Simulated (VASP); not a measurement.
# LiH (I4/mmm) in VASP: a series of runs, part 2 of 2

VASP 6.6.1. The steps go on from the part before.

### 3 Single point, PBEsol (film at in-plane strain -0.01)

INCAR

```
SYSTEM = LiH
PREC     = Accurate       ! precision mode
ENCUT    = 750            ! plane-wave cutoff, eV
EDIFF    = 1E-6           ! SCF threshold, eV
ISMEAR   = 0              ! smearing method
SIGMA    = 0.01           ! smearing width, eV
LREAL    = .False.        ! projectors in reciprocal space
LASPH    = .True.         ! aspherical terms in the spheres
NELM     = 120            ! most SCF steps
ALGO     = Normal         ! electronic algorithm
ISIF     = 2              ! what is computed and relaxed
LWAVE    = .False.        ! write WAVECAR
LCHARG   = .False.        ! write CHGCAR
GGA      = PS             ! functional
NBANDS   = 9              ! bands
GGA_COMPAT= .False.
```

KPOINTS

```
Automatic mesh
0
Gamma
  10 10 10
  0 0 0
```

POSCAR

```
LiH
1.0
    1.9704687658      1.9704687658      0.0000000000
   -1.9704687658      1.9704687658      0.0000000000
    0.0000000000      1.9704687658      1.9944201450
Li H
1 1
Direct
    0.0000000000      0.0000000000      0.0000000000
    0.5000000000      0.5000000000      0.0000000000
```

Potentials or basis: VASP PAW PBE potentials, release 64 (Li_sv, H).

Command:

```bash
$ cat potpaw_PBE.64/Li_sv/POTCAR potpaw_PBE.64/H/POTCAR > POTCAR
$ mpirun -np 1 vasp_std > vasp.out
```

OUTCAR:

```text
SYSTEM = LiH
   PREC = Accurate
   ENCUT = 750
   EDIFF = 1E-6
   ISMEAR = 0
   LREAL = .False.
   LASPH = .True.
   NELM = 120
   ISIF = 2
   GGA = PS

 ion  position               nearest neighbor table
   1  0.000  0.000  0.000-
   2  0.500  0.500  0.000-

  LATTYP: Found a body centered tetragonal cell.
 ALAT       =     2.7866636528
 C/A-ratio  =     1.4314035660

  Lattice vectors:

 A1 = (   1.9704687658,   0.0000000000,  -1.9944201450)
 A2 = (  -1.9704687658,   0.0000000000,  -1.9944201450)
 A3 = (   0.0000000000,   1.9704687658,   1.9944201450)

Analysis of symmetry for initial positions (statically):
=====================================================================
 Subroutine PRICEL returns:
 Original cell was already a primitive cell.

 Routine SETGRP: Setting up the symmetry group for a
 body centered tetragonal supercell.

 Subroutine GETGRP returns: Found 16 space group operations
 (whereof 16 operations were pure point group operations)
 out of a pool of 16 trial point group operations.

The static configuration has the point symmetry D_4h.

Analysis of symmetry for dynamics (positions and initial velocities):
=====================================================================
 Subroutine PRICEL returns:
 Original cell was already a primitive cell.

 Routine SETGRP: Setting up the symmetry group for a
 body centered tetragonal supercell.

 Subroutine GETGRP returns: Found 16 space group operations
 (whereof 16 operations were pure point group operations)
 out of a pool of 16 trial point group operations.

The dynamic configuration has the point symmetry D_4h.

 Subroutine INISYM returns: Found 16 space group operations
 (whereof 16 operations are pure point group operations),
 and found     1 'primitive' translations

----------------------------------------------------------------------------------------

                                     Primitive cell
[... 115 lines left out ...]
   LORBIT       =      0    0 simple, 1 ext, 2 COOP (PROOUT), +10 PAW based schemes
   GGA     = PS    functional components
   LHFCALC =     F    Hartree Fock is set to
   AEXX    =    0.0000 exact exchange contribution
   IVDW    =     0    specifies the selected vdW correction
   LEPSILON=     F    determine dielectric tensor
   LRPA    =     F    only Hartree local field effects (RPA)
 non-spin polarized calculation
 Gauss-broadening in eV      SIGMA  =   0.01
  energy-cutoff  :      750.00
  volume of cell :       15.49
 maximum number of plane-waves:       740
 NGX is ok and might be reduce to    28

 number of electron       4.0000002 magnetization

 Free energy of the ion-electron system (eV)
  ---------------------------------------------------
  ext. energy  EPLUGINS =         0.00000000
  ---------------------------------------------------
  free energy    TOTEN  =        -6.12029298 eV

  energy without entropy =       -6.12029298  energy(sigma->0) =       -6.12029298

 E-fermi :   0.5410     XC(G=0):  -8.7384

 val. band max:        0.3721735144   @ k =   0.5000   0.5000   0.0000
 cond. band min:       2.9444666659   @ k =   0.0000   0.0000   0.5000
 fundamental gap:      2.5722931515
 Fermi energy:         0.5409847700

 k-point     1 :       0.0000    0.0000    0.0000
  band No.  band energies     occupation
      1     -43.3209      2.00000
      2      -5.3594      2.00000
      3      16.9354      0.00000
      4      18.4284      0.00000
      5      18.4284      0.00000
      6      18.5329      0.00000
      7      23.1100      0.00000
      8      23.1793      0.00000
      9      23.1793      0.00000
[... 265 lines left out ...]
 k-point    24 :       0.4000    0.3000    0.0000
  band No.  band energies     occupation
      1     -43.2492      2.00000
      2      -0.7586      2.00000
      3       4.9113      0.00000
      4       7.9225      0.00000
      5      12.8400      0.00000
      6      16.6730      0.00000
      7      23.5041      0.00000
      8      27.5523      0.00000
      9      30.6824      0.00000

 [... further k-points ...]

------------------------ aborting loop because EDIFF is reached ----------------------------------------

  FORCE on cell =-STRESS in cart. coord.  units (eV):
  Direction    XX          YY          ZZ          XY          YZ          ZX
  --------------------------------------------------------------------------------------
  -------------------------------------------------------------------------------------
  Total        0.0899357      0.0899357     -0.0090103      0.0000000      0.0000000      0.0000000
  in kB        9.3037292      9.3037292     -0.9321013      0.0000000      0.0000000      0.0000000
  external PRESSURE =       5.8917857 kB  Pullay stress =       0.0000000 kB

 VOLUME and BASIS-vectors are now :
 -----------------------------------------------------------------------------
  energy-cutoff  :      750.00
  volume of cell :       15.49
      direct lattice vectors                 reciprocal lattice vectors
     1.970468766  1.970468766  0.000000000     0.253746727  0.253746727 -0.250699433
    -1.970468766  1.970468766  0.000000000    -0.253746727  0.253746727 -0.250699433
     0.000000000  1.970468766  1.994420145     0.000000000  0.000000000  0.501398866

 POSITION                                       TOTAL-FORCE (eV/Angst)
 -----------------------------------------------------------------------------------
      0.00000      0.00000      0.00000        -0.000000      0.000000      0.000000
      0.00000      1.97047      0.00000         0.000000     -0.000000      0.000000
 -----------------------------------------------------------------------------------
    total drift:                               -0.000000      0.000000     -0.000000

  FREE ENERGIE OF THE ION-ELECTRON SYSTEM (eV)
  ---------------------------------------------------
  free  energy   TOTEN  =        -6.1202929826 eV

  energy  without entropy=       -6.1202929826  energy(sigma->0) =       -6.12029298
```

stdout:

```text
POSCAR found type information on POSCAR LiH
 POSCAR found :  2 types and       2 ions
 scaLAPACK will be used
 -----------------------------------------------------------------------------
|                                                                             |
|                                                                             |
|     You enforced a specific xc type in the INCAR file but a different       |
|     I HOPE YOU KNOW WHAT YOU ARE DOING!                                     |
|                                                                             |
 -----------------------------------------------------------------------------

 LDA part: xc-table for (Slater+PW92), standard interpolation
 POSCAR, INCAR and KPOINTS ok, starting setup
 FFT: planning ... GRIDC
 FFT: planning ... GRID_SOFT
 FFT: planning ... GRID
 WAVECAR not read
 entering main loop
```

Run time: 11 s. Hardware: 1 thread of Intel Xeon Platinum 8488C (Sapphire Rapids), shared host; peak memory 0.16 GiB.

What came out:

| Item | Value |
| --- | --- |
| Free energy | -6.1203 eV |
| Pressure | 0.6 GPa |
| Band gap on the k mesh | 2.57 eV (least direct gap 2.67 eV) |

Caveat: the cell differs from its parent crystal (film at in-plane strain -0.01); the PAW data sets were made with another functional, which shifts forces and pressure a little. A k mesh can miss the band edges.

### 4 Single point, PBEsol (in-plane strain -0.005, then relaxed in part)

INCAR

```
ALGO = Normal
EDIFF = 1E-6
ENCUT = 750
GGA = PS
GGA_COMPAT = False
ISIF = 2
ISMEAR = 0
LASPH = True
LCHARG = False
LREAL = False
LWAVE = False
NBANDS = 9
NELM = 120
PREC = Accurate
SIGMA = 0.01
```

KPOINTS

```
k-points
0
Gamma
  10 10 10
```

POSCAR

```
LiH
1.0
    1.9804206283      1.9804206283      0.0000000000
   -1.9804206283      1.9804206283      0.0000000000
    0.0000000000      1.9804206283      1.9921701579
Li H
1 1
Direct
    0.0000000000      0.0000000000      0.0000000000
    0.5000000000      0.5000000000      0.0000000000
```

Command:

```bash
$ cat potpaw_PBE.64/Li_sv/POTCAR potpaw_PBE.64/H/POTCAR > POTCAR
$ mpirun -np 1 vasp_std > vasp.out
```

Wall time 11 s (1 thread of Intel Xeon Platinum 8488C (Sapphire Rapids), shared host); peak memory 0.16 GiB.

The run converged. Its results:

| Quantity | Value |
| --- | --- |
| Free energy | -6.1211 eV |
| Pressure | 0.2 GPa |
| Band gap on the k mesh | 2.65 eV (least direct gap 2.70 eV) |

Stress tensor (GPa, compression positive):
```
 0.40  0.00  0.00
 0.00  0.40  0.00
 0.00  0.00 -0.09
```

Levels at points of the mesh, in eV from the valence-band top:
```csv
k point,band 1,band 2,band 3,band 4,band 5,band 6
"(0.00, 0.00, 0.00)",-43.68,-5.68,16.46,18.00,18.00,18.05
"(0.50, 0.00, 0.00)",-43.63,-2.81,4.75,13.81,16.50,16.61
"(0.50, 0.50, 0.00)",-43.61,0.00,2.73,10.69,10.75,13.83
"(0.00, 0.00, 0.50)",-43.61,-0.05,2.65,10.82,10.82,13.92
```

Caveat: the cell differs from its parent crystal (in-plane strain -0.005, then relaxed in part); the PAW data sets were made with another functional, which shifts forces and pressure a little.

### 5 Summary

| cell | gap on the mesh (eV) | pressure (GPa) |
| --- | --- | --- |
| a = 2.787, b = 2.787, c = 2.809 Å, angles 60.3, 60.3, 90.0°, 2 atoms | 2.53 | 0.4 |
| a = 2.787, b = 2.787, c = 2.804 Å, angles 60.2, 60.2, 90.0°, 2 atoms | 2.57 | 0.6 |
| a = 2.801, b = 2.801, c = 2.809 Å, angles 60.1, 60.1, 90.0°, 2 atoms | 2.65 | 0.2 |

Alike in all rows: task single point; level PBEsol; potentials or basis VASP PAW PBE potentials, release 64 (Li_sv, H); no spin polarisation; k mesh 10 × 10 × 10; cutoff (eV) 750; smearing gaussian 0.01 eV.

Caveats: the PAW data sets were made with another functional, which shifts forces and pressure a little.

Total energies depend on the potentials used, so only differences within one code and one set of settings carry meaning.
